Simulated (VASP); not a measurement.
# Pb (P6_3/mmc) in VASP: relaxation of shape and atoms at fixed volume with r2SCAN

Aim: the relaxation of shape and atoms at fixed volume of Pb with r2SCAN.

All numbers are computed with VASP 6.6.1; they aren't measurements. Logs are shortened: lines on timing, memory, paths and dates and some standing lists are left out, and cuts for length are marked.

## Step 1: The cell of the first run

Symmetry: P6_3/mmc, No. 194, hexagonal system. Conventional cell: a = 3.549 Å, b = 3.549 Å, c = 5.854 Å, α = 90.00°, β = 90.00°, γ = 120.00°. Within 4.7 Å of Pb (site symmetry -6m2) lie 12 Pb at 3.55 to 3.57 Å.

This isn't the form of Pb at room conditions, which is fcc.

## Step 2: Relaxation of shape and atoms at fixed volume, r2SCAN (31.92 Å³/atom)

File POSCAR:

```
Pb
1.0
    3.5487141740      0.0000000000      0.0000000000
   -1.7743570870      3.0732766255      0.0000000000
    0.0000000000      0.0000000000      5.8543939508
Pb
2
Direct
    0.3333333333      0.6666666667      0.2500000000
    0.6666666667      0.3333333333      0.7500000000
```

File INCAR.step1:

```
SYSTEM = Pb
PREC = Accurate ; ENCUT = 600
ISMEAR = 0 ; SIGMA = 0.1
LREAL = .False. ; LASPH = .True.
NELM = 80 ; GGA = PE
ALGO = Normal ; EDIFF = 1E-4
LWAVE = .True. ; LCHARG = .False.
```

File INCAR.step2:

```
SYSTEM = Pb
PREC = Accurate ; ENCUT = 600
EDIFF = 1E-6 ; ISMEAR = 0
SIGMA = 0.1 ; LREAL = .False.
LASPH = .True. ; NELM = 80
ALGO = Normal ; ISIF = 4
LWAVE = .False. ; LCHARG = .False.
METAGGA = R2SCAN ; LMIXTAU = .True.
IBRION = 2 ; NSW = 50
EDIFFG = -0.01 ; ISTART = 1
```

File KPOINTS:

```
Automatic mesh
0
Gamma
  15 15 8
  0 0 0
```

Potentials or basis: VASP PAW PBE potentials, release 64 (Pb_d).

Launch:

```console
$ cat potpaw_PBE.64/Pb_d/POTCAR > POTCAR
$ cp INCAR.step1 INCAR
$ mpirun -np 1 vasp_std > vasp.out
$ cp INCAR.step2 INCAR
$ mpirun -np 1 vasp_std > vasp.out
```

OUTCAR:

```text
SYSTEM = Pb
   PREC = Accurate
   ENCUT = 600
   EDIFF = 1E-6
   ISMEAR = 0
   LREAL = .False.
   LASPH = .True.
   NELM = 80
   ISIF = 4
   METAGGA = R2SCAN
   IBRION = 2
   NSW = 50
   EDIFFG = -0.01
   ISTART = 1

 ion  position               nearest neighbor table
   1  0.333  0.667  0.250-   2 3.57   2 3.57   2 3.57   2 3.57   2 3.57   2 3.57
   2  0.667  0.333  0.750-   1 3.57   1 3.57   1 3.57   1 3.57   1 3.57   1 3.57

  LATTYP: Found a hexagonal cell.
 ALAT       =     3.5487141740
 C/A-ratio  =     1.6497225935

  Lattice vectors:

 A1 = (   3.5487141740,   0.0000000000,   0.0000000000)
 A2 = (  -1.7743570870,   3.0732766255,   0.0000000000)
 A3 = (   0.0000000000,   0.0000000000,   5.8543939508)

Analysis of symmetry for initial positions (statically):
=====================================================================
 Subroutine PRICEL returns:
 Original cell was already a primitive cell.

 Routine SETGRP: Setting up the symmetry group for a
 hexagonal supercell.

 Subroutine GETGRP returns: Found 24 space group operations
 (whereof 12 operations were pure point group operations)
 out of a pool of 24 trial point group operations.

The static configuration has the point symmetry D_3d.
 The point group associated with its full space group is D_6h.

Analysis of symmetry for dynamics (positions and initial velocities):
=====================================================================
 Subroutine PRICEL returns:
 Original cell was already a primitive cell.

 Routine SETGRP: Setting up the symmetry group for a
 hexagonal supercell.

 Subroutine GETGRP returns: Found 24 space group operations
 (whereof 12 operations were pure point group operations)
 out of a pool of 24 trial point group operations.

The dynamic configuration has the point symmetry D_3d.
 The point group associated with its full space group is D_6h.

 Subroutine INISYM returns: Found 24 space group operations
 (whereof 12 operations are pure point group operations),
 and found     1 'primitive' translations

----------------------------------------------------------------------------------------

                                     Primitive cell

  volume of cell :      63.8491

  direct lattice vectors                    reciprocal lattice vectors
     3.548714174  0.000000000  0.000000000     0.281792207  0.162692807  0.000000000
    -1.774357087  3.073276626  0.000000000     0.000000000  0.325385613  0.000000000
     0.000000000  0.000000000  5.854393951     0.000000000  0.000000000  0.170811874

  length of vectors
     3.548714174  3.548714174  5.854393951     0.325385613  0.325385613  0.170811874

  position of ions in fractional coordinates (direct lattice)
     0.333333333  0.666666667  0.250000000
     0.666666667  0.333333333  0.750000000

  ion indices of the primitive-cell ions
   primitive index   ion index
                 1           1
                 2           2

----------------------------------------------------------------------------------------

 KPOINTS: Automatic mesh

Automatic generation of k-mesh.
 Grid dimensions read from file:
 generate k-points for:   15   15    8

 Generating k-lattice:

  Cartesian coordinates                     Fractional coordinates (reciprocal lattice)
     0.018786147  0.010846187  0.000000000     0.066666667  0.000000000  0.000000000
     0.000000000  0.021692374  0.000000000     0.000000000  0.066666667  0.000000000
     0.000000000  0.000000000  0.021351484     0.000000000  0.000000000  0.125000000

  Length of vectors
     0.021692374  0.021692374  0.021351484

  Shift w.r.t. Gamma in fractional coordinates (k-lattice)
     0.000000000  0.000000000  0.000000000

 Subroutine IBZKPT returns following result:
 ===========================================

 Found    135 irreducible k-points:

 Following reciprocal coordinates:
            Coordinates               Weight
  0.000000  0.000000  0.000000      1.000000
  0.066667  0.000000  0.000000      6.000000
  0.133333 -0.000000  0.000000      6.000000
  0.200000  0.000000  0.000000      6.000000
  0.266667 -0.000000  0.000000      6.000000
  0.333333 -0.000000  0.000000      6.000000
[... 16 lines left out ...]
  0.333333  0.200000  0.000000     12.000000
  0.400000  0.200000  0.000000      6.000000
 [... further k-points ...]
   k-points           NKPTS =    135   k-points in BZ     NKDIM =    135   number of bands    NBANDS=     18
   number of dos      NEDOS =    301   number of ions     NIONS =      2
   total plane-waves  NPLWV =  37632
   dimension x,y,z NGX =    28 NGY =   28 NGZ =   48
   dimension x,y,z NGXF=    56 NGYF=   56 NGZF=   96
   ions per type =               2
   NGX,Y,Z   is equivalent  to a cutoff of  13.12, 13.12, 13.63 a.u.
   NGXF,Y,Z  is equivalent  to a cutoff of  26.23, 26.23, 27.26 a.u.
 SYSTEM =  Pb
   PREC   = accura    normal or accurate (medium, high low for compatibility)
   ISTART =      1    job   : 0-new  1-cont  2-samecut
   ICHARG =      0    charge: 1-file 2-atom 10-const
   ISPIN  =      1    spin polarized calculation?
   LNONCOLLINEAR =      F non collinear calculations
   LSORBIT =      F    spin-orbit coupling
   LASPH  =      T    aspherical Exc in radial PAW
   ENCUT  =  600.0 eV  44.10 Ry    6.64 a.u.   7.09  7.09 11.69*2*pi/ulx,y,z
   NELM   =     80;   NELMIN=  2; NELMDL=  0     # of ELM steps
   EDIFF  = 0.1E-05   stopping-criterion for ELM
   LREAL  =      F    real-space projection
   EDIFFG = -.1E-01   stopping-criterion for IOM
   NSW    =     50    number of steps for IOM
   IBRION =      2    ionic relax: 0-MD 1-quasi-New 2-CG
   NFREE  =      1    steps in history (QN), initial steepest desc. (CG)
   ISIF   =      4    stress and relaxation
   ISYM   =      2    0-nonsym 1-usesym 2-fastsym
   POTIM  = 0.5000    time-step for ionic-motion
   TEBEG  =    0.0;   TEEND  =   0.0 temperature during run
   PSTRESS=    0.0 pullay stress
   NELECT =      28.0000    total number of electrons
   NUPDOWN=      -1.0000    fix difference up-down
   EMIN   =  10.00;   EMAX   =-10.00  energy-range for DOS
   EFERMI =   0.00;   METHOD = LEGACY
   ISMEAR =     0;   SIGMA  =   0.10  broadening in eV -4-tet -1-fermi 0-gaus
   EFERMI_NEDOS =   21; number of points for ismear=-14 and -15
   IALGO  =     38    algorithm
   IMIX   =      4    mixing-type and parameters
     AMIX     =   0.40;   BMIX     =  1.00
     AMIX_MAG =   1.60;   BMIX_MAG =  1.00
  volume/ion in A,a.u.               =      31.92       215.44
  Fermi-wavevector in a.u.,A,eV,Ry     =   1.243777  2.350398 21.047968  1.546982
  Thomas-Fermi vector in A             =   2.378073
   LORBIT       =      0    0 simple, 1 ext, 2 COOP (PROOUT), +10 PAW based schemes
   METAGGA = R2SCAN    functional components
   LHFCALC =     F    Hartree Fock is set to
   AEXX    =    0.0000 exact exchange contribution
   IVDW    =     0    specifies the selected vdW correction
   LEPSILON=     F    determine dielectric tensor
   LRPA    =     F    only Hartree local field effects (RPA)
 conjugate gradient relaxation of ions
 non-spin polarized calculation
 Gauss-broadening in eV      SIGMA  =   0.10
  energy-cutoff  :      600.00
  volume of cell :       63.85
 maximum number of plane-waves:      2154
   NGX = 15   NGY = 15   NGZ = 23

 number of electron      27.9999997 magnetization

 Free energy of the ion-electron system (eV)
  ---------------------------------------------------
  ext. energy  EPLUGINS =         0.00000000
  ---------------------------------------------------
  free energy    TOTEN  =      -112.53456736 eV

  energy without entropy =     -112.53097434  energy(sigma->0) =     -112.53277085

 E-fermi :   6.6219     XC(G=0): -10.6508

 val. band max:        6.5925881567   @ k =   0.3333  -0.0000   0.2500
 cond. band min:       6.6376031633   @ k =   0.2667   0.1333   0.1250
 fundamental gap:      0.0450150065
 Fermi energy:         6.6219302380

 k-point     1 :       0.0000    0.0000    0.0000
  band No.  band energies     occupation
      1     -11.0585      2.00000
      2     -11.0422      2.00000
      3     -11.0186      2.00000
      4     -11.0186      2.00000
      5     -11.0009      2.00000
      6     -11.0009      2.00000
[... 10 lines left out ...]
     17      13.9709      0.00000
     18      13.9709      0.00000

 k-point     2 :       0.0667    0.0000    0.0000
  band No.  band energies     occupation
      1     -11.0561      2.00000
      2     -11.0431      2.00000
      3     -11.0125      2.00000
      4     -11.0086      2.00000
      5     -10.9989      2.00000
      6     -10.9912      2.00000
[... 10 lines left out ...]
     17      13.8513      0.00000
     18      14.0606      0.00000

 k-point     3 :       0.1333   -0.0000    0.0000
  band No.  band energies     occupation
      1     -11.0678      2.00000
      2     -11.0305      2.00000
      3     -11.0062      2.00000
      4     -10.9805      2.00000
      5     -10.9797      2.00000
      6     -10.9647      2.00000
[... 10 lines left out ...]
     17      13.6045      0.00000
     18      14.0078      0.00000

 k-point     4 :       0.2000    0.0000    0.0000
  band No.  band energies     occupation
      1     -11.0907      2.00000
      2     -11.0180      2.00000
      3     -10.9980      2.00000
      4     -10.9860      2.00000
      5     -10.9733      2.00000
      6     -10.9398      2.00000
[... 375 lines left out ...]
      4     -10.9999      2.00000
      5     -10.9318      2.00000
      6     -10.9144      2.00000
[... 10 lines left out ...]
     17       9.5195      0.00000
     18       9.9478      0.00000

 k-point    23 :       0.3333    0.2000    0.0000
  band No.  band energies     occupation
      1     -11.0881      2.00000
      2     -11.0725      2.00000
      3     -10.9962      2.00000
      4     -10.9885      2.00000
      5     -10.9300      2.00000
      6     -10.9208      2.00000
[... 10 lines left out ...]
     17       9.0046      0.00000
     18       9.1550      0.00000

 k-point    24 :       0.4000    0.2000    0.0000
  band No.  band energies     occupation
      1     -11.0940      2.00000
      2     -11.0759      2.00000
      3     -10.9936      2.00000
      4     -10.9798      2.00000
      5     -10.9367      2.00000
      6     -10.9107      2.00000
[... 10 lines left out ...]
     17       8.4788      0.00000
     18       9.0408      0.00000

 [... further k-points ...]

------------------------ aborting loop because EDIFF is reached ----------------------------------------

  FORCE on cell =-STRESS in cart. coord.  units (eV):
  Direction    XX          YY          ZZ          XY          YZ          ZX
  --------------------------------------------------------------------------------------
  -------------------------------------------------------------------------------------
  Total       -0.4769969     -0.4769969     -0.4643195     -0.0000000      0.0000000     -0.0000000
  in kB      -11.9693764    -11.9693764    -11.6512592     -0.0000000      0.0000000     -0.0000000
  external PRESSURE =     -11.8633373 kB  Pullay stress =       0.0000000 kB

 VOLUME and BASIS-vectors are now :
 -----------------------------------------------------------------------------
  energy-cutoff  :      600.00
  volume of cell :       63.85
      direct lattice vectors                 reciprocal lattice vectors
     3.548714174  0.000000000  0.000000000     0.281792207  0.162692807  0.000000000
    -1.774357087  3.073276626  0.000000000     0.000000000  0.325385613  0.000000000
     0.000000000  0.000000000  5.854393951     0.000000000  0.000000000  0.170811874

 POSITION                                       TOTAL-FORCE (eV/Angst)
 -----------------------------------------------------------------------------------
     -0.00000      2.04885      1.46360        -0.000000      0.000000      0.000000
      1.77436      1.02443      4.39080         0.000000     -0.000000      0.000000
 -----------------------------------------------------------------------------------
    total drift:                                0.000000     -0.000000      0.000000

  FREE ENERGIE OF THE ION-ELECTRON SYSTEM (eV)
  ---------------------------------------------------
  free  energy   TOTEN  =      -112.5345673625 eV

  energy  without entropy=     -112.5309743419  energy(sigma->0) =     -112.53277085

 reached required accuracy - stopping structural energy minimisation
```

It took 9 min on 1 thread of Oxide Virtual Turin-like, shared host; peak memory 0.27 GiB.

Results:

```
Free energy             : -112.5346 eV
Pressure after relaxing : -1.2 GPa
Band gap on the k mesh  : zero (bands 14 and 15 overlap by 7.59 eV)
```

Final structure:
```yaml
crystal:
  lattice:
    - [3.54871, 0.00000, 0.00000]
    - [-1.77436, 3.07328, 0.00000]
    - [0.00000, 0.00000, 5.85439]
  atoms:
    - { symbol: Pb, position: [0.33333, 0.66667, 0.25000] }
    - { symbol: Pb, position: [0.66667, 0.33333, 0.75000] }
```

Levels at points of the mesh, in eV from the Fermi level:
```
           k point  band 12  band 13  band 14  band 15  band 16  band 17
(0.00, 0.00, 0.00)    -8.49    -4.10     5.64     5.64     7.28     7.35
(0.00, 0.00, 0.50)   -10.74     0.66     0.66     6.45     6.45     6.45
```

Caveat: the PAW data sets were made with another functional, which shifts forces and pressure a little; spin-orbit coupling is left out, which moves the levels of the heavy elements.

The gap in the log of VASP goes by the Fermi energy; the results here count the filled bands.